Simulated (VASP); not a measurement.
A run of VASP 6.6.1:

The input INCAR:

```
SYSTEM = LiHf7O16
PREC = Accurate
ENCUT = 650
EDIFF = 1E-6
ISMEAR = -1
SIGMA = 0.01
LREAL = .False.
LASPH = .True.
NELM = 120
ALGO = Normal
ISIF = 2
LWAVE = .False.
LCHARG = .False.
GGA = PE
NELECT = 172.0
NBANDS = 102
GGA_COMPAT = .False.
```

Contents of KPOINTS:

```
Automatic mesh
0
Gamma
  1 1 1
  0 0 0
```

POSCAR

```
LiHf7O16
1.0
   -0.8929106187      5.2124939765      5.2775973300
    4.2687115496      0.0000000000      5.2725637241
    5.1616221682      5.2124939765     -0.0050336059
Hf Li O
7 1 16
Direct
    0.4429252719      0.2652651466      0.0175062072
    0.9282389970      0.7712542057      0.5125000136
    0.0172694820      0.7777308116      0.9386494836
    0.5040302905      0.2895980748      0.4508278848
    0.0566947116      0.2373114790      0.4898726276
    0.5524408998      0.7332876614      0.9840729638
    0.9859461499      0.2244055906      0.0569318047
    0.5141154966      0.6729131773      0.5371616516
    0.1013795452      0.8614094004      0.6144761946
    0.6501225130      0.3331155505      0.0913486481
    0.0986797704      0.4189003968      0.1347711554
    0.6142127725      0.9341461636      0.6468754134
    0.3496239827      0.6528486626      0.9255361058
    0.8648931452      0.1666015045      0.3839962169
    0.3854897630      0.1162099551      0.3585421957
    0.8941401660      0.5806473821      0.8671561074
    0.2990669590      0.0261019603      0.0558577930
    0.8118527085      0.5266486545      0.5441389990
    0.0560623655      0.1205660193      0.8033797186
    0.5536508233      0.6074491568      0.2885285382
    0.1923683096      0.4808909384      0.4654551629
    0.6995228009      0.9695966982      0.9646303368
    0.4433365209      0.3676731655      0.7112460942
    0.9530242876      0.8812372799      0.1959868312
```

Potentials or basis: VASP PAW PBE potentials, release 64 (Hf_pv, Li_sv, O).

Run with:

```bash
$ cat potpaw_PBE.64/Hf_pv/POTCAR potpaw_PBE.64/Li_sv/POTCAR potpaw_PBE.64/O/POTCAR > POTCAR
$ mpirun -np 1 vasp_gam > vasp.out
```

Hardware: 1 thread of Intel Xeon 8481C, with other jobs on the host.

Problem. How long does it take, and how much memory?

Solution. Wall time 92 s on 1 thread of Intel Xeon 8481C, on a shared host, peak memory 0.5 GiB. Counts: scf iterations 16, k points 1.
